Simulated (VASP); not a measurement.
Wanted: the native input for a VASP 6.6.1 run.

| Item | Value |
| --- | --- |
| Task | relaxation of the atoms |
| Functional | PBEsol |
| Potentials or basis | VASP PAW PBE potentials, release 64 (Ga_d, P) |
| Cutoff | 450 eV |
| k mesh | 8 × 8 × 8 |
| Occupations | gaussian, width 0.02 eV |
| Spin | no spin polarisation |
| Dipole correction | no |
| Further INCAR settings | ALGO = Normal; EDIFF = 1e-07; IBRION = 2; EDIFFG = -0.002; NSW = 60 |

The structure of GaP (sol) lies in POSCAR:

```
GaP
1.0
   -0.0144187413      2.7066615142      2.7310594873
    2.7066615142     -0.0144187413      2.7310594873
    2.6922427728      2.6922427728      0.0000000000
Ga P
1 1
Direct
   -0.0007734217     -0.0007734217      0.0007734217
    0.2507734217      0.2507734217      0.2492265783
```

This cell differs from its parent crystal: strained cell.

These files were run (other wordings do the same):

INCAR

```
SYSTEM = GaP
PREC = Accurate
ENCUT = 450
EDIFF = 1E-7
ISMEAR = 0
SIGMA = 0.02
LREAL = .False.
LASPH = .True.
NELM = 120
ALGO = Normal
ISIF = 2
LWAVE = .False.
LCHARG = .False.
GGA = PS
IBRION = 2
NSW = 60
EDIFFG = -0.002
GGA_COMPAT = .False.
NELMIN = 4
```

KPOINTS

```
regular mesh
0
Gamma
  8 8 8
  0 0 0
```

Potentials or basis: VASP PAW PBE potentials, release 64 (Ga_d, P).

Command:

```sh
$ cat potpaw_PBE.64/Ga_d/POTCAR potpaw_PBE.64/P/POTCAR > POTCAR
$ mpirun -np 1 vasp_std > vasp.out
```

Results of the run:

```json
{
  "Energy gained by relaxing": "0.0 meV/atom",
  "Ionic steps": "2",
  "Pressure after relaxing": "0.3 GPa",
  "Band gap on the k mesh": "1.41 eV, indirect (least direct gap 1.78 eV)"
}
```

Caveat: the cell differs from its parent crystal (strained cell); the PAW data sets were made with another functional, which shifts forces and pressure a little.

It took 93 s on 1 thread of Intel Xeon 8259CL, with other jobs on the host, peak memory 0.18 GiB.
